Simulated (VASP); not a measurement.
# RaAlGe (P-6m2) in VASP: notebook

RaAlGe is run at these levels: PBEsol; tasks: single point, relaxation of shape and atoms at fixed volume.

All numbers are computed with VASP 6.6.1; they aren't measurements. Logs are shortened: lines on timing, memory, paths and dates and some standing lists are left out, and cuts for length are marked.

### 1 The cell of the first run

It takes space group P-6m2 (No. 187, hexagonal). Conventional cell: a = 4.357 Å, b = 4.357 Å, c = 5.322 Å, α = 90.00°, β = 90.00°, γ = 120.00°. Within 3.3 Å of Al (site symmetry -6m2) lie 3 Ge at 2.52 Å. Within 4.8 Å of Ra (site symmetry -6m2) lie 6 Al at 3.66 Å and 6 Ge at 3.66 Å and 6 Ra at 4.36 Å. Ge (site symmetry -6m2) has 3 Al at 2.52 Å within 3.3 Å.

### 2 Single point, PBEsol

INCAR reads:

```
SYSTEM = RaAlGe
ALGO = Normal
EDIFF = 1E-7
ENCUT = 520
GGA = PS
ISIF = 2
ISMEAR = 0
LASPH = .True.
LCHARG = .False.
LREAL = .False.
LWAVE = .False.
NBANDS = 20
NELM = 100
PREC = Accurate
SIGMA = 0.05
```

KPOINTS reads:

```
k-points
0
Gamma
  8 8 6
  0 0 0
```

POSCAR reads:

```
RaAlGe
1.0
    4.3571497464      0.0000000000      0.0000000000
   -2.1785748732      3.7734023685      0.0000000000
    0.0000000000      0.0000000000      5.3224812586
Al Ra Ge
1 1 1
Direct
    0.6666666667      0.3333333333      0.5000000000
    0.0000000000      0.0000000000      0.0000000000
    0.3333333333      0.6666666667      0.5000000000
```

Potentials or basis: VASP PAW PBE potentials, release 64 (Al, Ra_sv, Ge_d).

On the command line:

```bash
> cat potpaw_PBE.64/Al/POTCAR potpaw_PBE.64/Ra_sv/POTCAR potpaw_PBE.64/Ge_d/POTCAR > POTCAR
> mpirun -np 1 vasp_std > vasp.out
```

OUTCAR:

```text
SYSTEM = RaAlGe
   EDIFF = 1E-7
   ENCUT = 520
   GGA = PS
   ISIF = 2
   ISMEAR = 0
   LASPH = .True.
   LREAL = .False.
   NELM = 100
   PREC = Accurate

 ion  position               nearest neighbor table
   1  0.667  0.333  0.500-   3 2.52   3 2.52   3 2.52
   2  0.000  0.000  0.000-
   3  0.333  0.667  0.500-   1 2.52   1 2.52   1 2.52

  LATTYP: Found a hexagonal cell.
 ALAT       =     4.3571497464
 C/A-ratio  =     1.2215511443

  Lattice vectors:

 A1 = (   4.3571497464,   0.0000000000,   0.0000000000)
 A2 = (  -2.1785748732,   3.7734023685,   0.0000000000)
 A3 = (   0.0000000000,   0.0000000000,   5.3224812586)

Analysis of symmetry for initial positions (statically):
=====================================================================
 Subroutine PRICEL returns:
 Original cell was already a primitive cell.

 Routine SETGRP: Setting up the symmetry group for a
 hexagonal supercell.

 Subroutine GETGRP returns: Found 12 space group operations
 (whereof 12 operations were pure point group operations)
 out of a pool of 24 trial point group operations.

The static configuration has the point symmetry D_3h.

Analysis of symmetry for dynamics (positions and initial velocities):
=====================================================================
 Subroutine PRICEL returns:
 Original cell was already a primitive cell.

 Routine SETGRP: Setting up the symmetry group for a
 hexagonal supercell.

 Subroutine GETGRP returns: Found 12 space group operations
 (whereof 12 operations were pure point group operations)
 out of a pool of 24 trial point group operations.

The dynamic configuration has the point symmetry D_3h.

 Subroutine INISYM returns: Found 12 space group operations
 (whereof 12 operations are pure point group operations),
 and found     1 'primitive' translations

----------------------------------------------------------------------------------------

                                     Primitive cell

  volume of cell :      87.5084

  direct lattice vectors                    reciprocal lattice vectors
     4.357149746  0.000000000  0.000000000     0.229507834  0.132506410  0.000000000
    -2.178574873  3.773402369  0.000000000     0.000000000  0.265012819  0.000000000
     0.000000000  0.000000000  5.322481259     0.000000000  0.000000000  0.187882296

  length of vectors
     4.357149746  4.357149746  5.322481259     0.265012819  0.265012819  0.187882296

  position of ions in fractional coordinates (direct lattice)
     0.666666667  0.333333333  0.500000000
     0.000000000  0.000000000  0.000000000
     0.333333333  0.666666667  0.500000000

  ion indices of the primitive-cell ions
   primitive index   ion index
                 1           1
                 2           2
                 3           3

----------------------------------------------------------------------------------------

 KPOINTS: k-points

Automatic generation of k-mesh.
 Grid dimensions read from file:
 generate k-points for:    8    8    6

 Generating k-lattice:

  Cartesian coordinates                     Fractional coordinates (reciprocal lattice)
     0.028688479  0.016563301  0.000000000     0.125000000  0.000000000  0.000000000
     0.000000000  0.033126602  0.000000000     0.000000000  0.125000000  0.000000000
     0.000000000  0.000000000  0.031313716     0.000000000  0.000000000  0.166666667

  Length of vectors
     0.033126602  0.033126602  0.031313716

  Shift w.r.t. Gamma in fractional coordinates (k-lattice)
     0.000000000  0.000000000  0.000000000

 Subroutine IBZKPT returns following result:
 ===========================================

 Found     40 irreducible k-points:

 Following reciprocal coordinates:
            Coordinates               Weight
  0.000000  0.000000  0.000000      1.000000
  0.125000  0.000000  0.000000      6.000000
  0.250000  0.000000  0.000000      6.000000
  0.375000  0.000000  0.000000      6.000000
  0.500000  0.000000  0.000000      3.000000
  0.125000  0.125000  0.000000      6.000000
[... 16 lines left out ...]
  0.250000  0.000000  0.333333     12.000000
  0.375000  0.000000  0.333333     12.000000
 [... further k-points ...]
   k-points           NKPTS =     40   k-points in BZ     NKDIM =     40   number of bands    NBANDS=     20
   number of dos      NEDOS =    301   number of ions     NIONS =      3
   total plane-waves  NPLWV =  40960
   dimension x,y,z NGX =    32 NGY =   32 NGZ =   40
   dimension x,y,z NGXF=    64 NGYF=   64 NGZF=   80
   ions per type =               1   1   1
   NGX,Y,Z   is equivalent  to a cutoff of  12.21, 12.21, 12.49 a.u.
   NGXF,Y,Z  is equivalent  to a cutoff of  24.42, 24.42, 24.99 a.u.
 SYSTEM =  RaAlGe
   PREC   = accura    normal or accurate (medium, high low for compatibility)
   ISTART =      0    job   : 0-new  1-cont  2-samecut
   ICHARG =      2    charge: 1-file 2-atom 10-const
   ISPIN  =      1    spin polarized calculation?
   LNONCOLLINEAR =      F non collinear calculations
   LSORBIT =      F    spin-orbit coupling
   LASPH  =      T    aspherical Exc in radial PAW
   ENCUT  =  520.0 eV  38.22 Ry    6.18 a.u.   8.10  8.10  9.90*2*pi/ulx,y,z
   NELM   =    100;   NELMIN=  2; NELMDL= -5     # of ELM steps
   EDIFF  = 0.1E-06   stopping-criterion for ELM
   LREAL  =      F    real-space projection
   EDIFFG = 0.1E-05   stopping-criterion for IOM
   NSW    =      0    number of steps for IOM
   IBRION =     -1    ionic relax: 0-MD 1-quasi-New 2-CG
   NFREE  =      0    steps in history (QN), initial steepest desc. (CG)
   ISIF   =      2    stress and relaxation
   ISYM   =      2    0-nonsym 1-usesym 2-fastsym
   POTIM  = 0.5000    time-step for ionic-motion
   TEBEG  =    0.0;   TEEND  =   0.0 temperature during run
   PSTRESS=    0.0 pullay stress
   NELECT =      27.0000    total number of electrons
   NUPDOWN=      -1.0000    fix difference up-down
   EMIN   =  10.00;   EMAX   =-10.00  energy-range for DOS
[... 5 lines left out ...]
     AMIX     =   0.40;   BMIX     =  1.00
     AMIX_MAG =   1.60;   BMIX_MAG =  1.00
  volume/ion in A,a.u.               =      29.17       196.85
  Fermi-wavevector in a.u.,A,eV,Ry     =   1.106232  2.090475 16.650116  1.223749
  Thomas-Fermi vector in A             =   2.242730
   LORBIT       =      0    0 simple, 1 ext, 2 COOP (PROOUT), +10 PAW based schemes
   GGA     = PS    functional components
   LHFCALC =     F    Hartree Fock is set to
   AEXX    =    0.0000 exact exchange contribution
   IVDW    =     0    specifies the selected vdW correction
   LEPSILON=     F    determine dielectric tensor
   LRPA    =     F    only Hartree local field effects (RPA)
 non-spin polarized calculation
 Gauss-broadening in eV      SIGMA  =   0.05
  energy-cutoff  :      520.00
  volume of cell :       87.51
 maximum number of plane-waves:      2376
   NGX = 17   NGY = 17   NGZ = 19

 number of electron      27.0000000 magnetization

 Free energy of the ion-electron system (eV)
  ---------------------------------------------------
  ext. energy  EPLUGINS =         0.00000000
  ---------------------------------------------------
  free energy    TOTEN  =       -11.72341615 eV

  energy without entropy =      -11.72044077  energy(sigma->0) =      -11.72192846

 E-fermi :   4.9881     XC(G=0):  -9.5711

 val. band max:        4.8475351305   @ k =   0.0000   0.0000   0.1667
 cond. band min:       4.9883664212   @ k =   0.2500   0.2500   0.1667
 fundamental gap:      0.1408312907
 Fermi energy:         4.9880843045

 k-point     1 :       0.0000    0.0000    0.0000
  band No.  band energies     occupation
      1     -24.8975      2.00000
      2     -19.1957      2.00000
      3     -19.1957      2.00000
      4     -19.1733      2.00000
      5     -19.1653      2.00000
      6     -19.1653      2.00000
[... 12 lines left out ...]
     19       9.0916      0.00000
     20       9.3719      0.00000

 k-point     2 :       0.1250    0.0000    0.0000
  band No.  band energies     occupation
      1     -24.8919      2.00000
      2     -19.1958      2.00000
      3     -19.1953      2.00000
      4     -19.1730      2.00000
      5     -19.1655      2.00000
      6     -19.1654      2.00000
[... 12 lines left out ...]
     19       8.7384      0.00000
     20       9.0943      0.00000

 k-point     3 :       0.2500    0.0000    0.0000
  band No.  band energies     occupation
      1     -24.8782      2.00000
      2     -19.1959      2.00000
      3     -19.1942      2.00000
      4     -19.1724      2.00000
      5     -19.1660      2.00000
      6     -19.1655      2.00000
[... 12 lines left out ...]
     19       8.6375      0.00000
     20       9.0306      0.00000

 k-point     4 :       0.3750    0.0000    0.0000
  band No.  band energies     occupation
      1     -24.8644      2.00000
      2     -19.1961      2.00000
      3     -19.1932      2.00000
      4     -19.1716      2.00000
      5     -19.1664      2.00000
      6     -19.1656      2.00000
[... 12 lines left out ...]
     19       9.8726      0.00000
     20      10.9870      0.00000

 k-point     5 :       0.5000    0.0000    0.0000
  band No.  band energies     occupation
      1     -24.8587      2.00000
      2     -19.1962      2.00000
      3     -19.1928      2.00000
      4     -19.1713      2.00000
      5     -19.1666      2.00000
      6     -19.1657      2.00000
[... 12 lines left out ...]
     19      11.1592      0.00000
     20      11.3961      0.00000

 k-point     6 :       0.1250    0.1250    0.0000
  band No.  band energies     occupation
      1     -24.8822      2.00000
      2     -19.1958      2.00000
      3     -19.1946      2.00000
      4     -19.1726      2.00000
      5     -19.1658      2.00000
      6     -19.1655      2.00000
[... 12 lines left out ...]
     19       9.2787      0.00000
     20       9.3579      0.00000

 k-point     7 :       0.2500    0.1250    0.0000
  band No.  band energies     occupation
      1     -24.8685      2.00000
      2     -19.1958      2.00000
      3     -19.1937      2.00000
      4     -19.1719      2.00000
      5     -19.1662      2.00000
      6     -19.1656      2.00000
[... 12 lines left out ...]
     19       9.2042      0.00000
     20      10.3898      0.00000
[... 277 lines left out ...]
 k-point    20 :       0.3750    0.2500    0.1667
  band No.  band energies     occupation
      1     -24.8543      2.00000
      2     -19.1951      2.00000
      3     -19.1936      2.00000
      4     -19.1712      2.00000
      5     -19.1663      2.00000
      6     -19.1660      2.00000
[... 12 lines left out ...]
     19      10.0162      0.00000
     20      10.8855      0.00000

 k-point    21 :       0.0000    0.0000    0.3333
  band No.  band energies     occupation
      1     -24.8961      2.00000
      2     -19.1957      2.00000
      3     -19.1957      2.00000
      4     -19.1732      2.00000
      5     -19.1654      2.00000
      6     -19.1654      2.00000
[... 12 lines left out ...]
     19       7.7463      0.00000
     20       8.4922      0.00000

 k-point    22 :       0.1250    0.0000    0.3333
  band No.  band energies     occupation
      1     -24.8904      2.00000
      2     -19.1958      2.00000
      3     -19.1953      2.00000
      4     -19.1729      2.00000
      5     -19.1655      2.00000
      6     -19.1655      2.00000
[... 12 lines left out ...]
     19       8.1367      0.00000
     20       9.7428      0.00000

 k-point    23 :       0.2500    0.0000    0.3333
  band No.  band energies     occupation
      1     -24.8769      2.00000
      2     -19.1960      2.00000
      3     -19.1942      2.00000
      4     -19.1722      2.00000
      5     -19.1658      2.00000
      6     -19.1656      2.00000
[... 12 lines left out ...]
     19       9.2292      0.00000
     20       9.4831      0.00000

 k-point    24 :       0.3750    0.0000    0.3333
  band No.  band energies     occupation
      1     -24.8633      2.00000
      2     -19.1962      2.00000
      3     -19.1932      2.00000
      4     -19.1715      2.00000
      5     -19.1661      2.00000
      6     -19.1657      2.00000
[... 12 lines left out ...]
     19      10.4965      0.00000
     20      10.5389      0.00000

 [... further k-points ...]
[... 5 lines left out ...]
  --------------------------------------------------------------------------------------
  -------------------------------------------------------------------------------------
  Total        0.0792258      0.0792258      0.0307178      0.0000000      0.0000000      0.0000000
  in kB        1.4505330      1.4505330      0.5624074      0.0000000      0.0000000      0.0000000
  external PRESSURE =       1.1544911 kB  Pullay stress =       0.0000000 kB

 VOLUME and BASIS-vectors are now :
 -----------------------------------------------------------------------------
  energy-cutoff  :      520.00
  volume of cell :       87.51
      direct lattice vectors                 reciprocal lattice vectors
     4.357149746  0.000000000  0.000000000     0.229507834  0.132506410  0.000000000
    -2.178574873  3.773402369  0.000000000     0.000000000  0.265012819  0.000000000
     0.000000000  0.000000000  5.322481259     0.000000000  0.000000000  0.187882296

 POSITION                                       TOTAL-FORCE (eV/Angst)
 -----------------------------------------------------------------------------------
      2.17857      1.25780      2.66124         0.000000      0.000000      0.000000
      0.00000      0.00000      0.00000        -0.000000      0.000000      0.000000
     -0.00000      2.51560      2.66124        -0.000000     -0.000000      0.000000
 -----------------------------------------------------------------------------------
    total drift:                                0.000000     -0.000000     -0.000000

  FREE ENERGIE OF THE ION-ELECTRON SYSTEM (eV)
  ---------------------------------------------------
  free  energy   TOTEN  =       -11.7234161515 eV

  energy  without entropy=      -11.7204407735  energy(sigma->0) =      -11.72192846
```

Run time: 62 s. Hardware: 1 thread of Intel Xeon Platinum 8488C (Sapphire Rapids), shared host; peak memory 0.26 GiB.

What came out:

```yaml
Free_energy: -11.7234 eV
Pressure: 0.1 GPa
Band_gap_on_the_k_mesh: zero (an odd number of electrons rules out a gap without spin polarisation)
```

Levels at points of the mesh, in eV from the Fermi level:
```tsv
k point	band 9	band 10	band 11	band 12	band 13	band 14	band 15	band 16	band 17	band 18
(0.00, 0.00, 0.00)	-11.36	-9.96	-1.36	-1.16	-1.16	-1.00	0.16	2.67	2.67	4.10
(0.50, 0.00, 0.00)	-11.56	-8.33	-5.71	-1.91	-1.89	-0.58	1.09	1.86	3.05	3.97
(0.00, 0.00, 0.50)	-11.35	-8.79	-3.84	-0.96	-0.96	0.42	1.68	1.68	1.95	2.46
(0.50, 0.00, 0.50)	-11.53	-8.64	-5.25	-2.37	-1.59	-0.36	0.86	3.20	4.18	5.44
```

Caveat: the PAW data sets were made with another functional, which shifts forces and pressure a little; spin-orbit coupling is left out, which moves the levels of the heavy elements.

[end of part 1 of 2]

The gap in the log of VASP goes by the Fermi energy; the results here count the filled bands.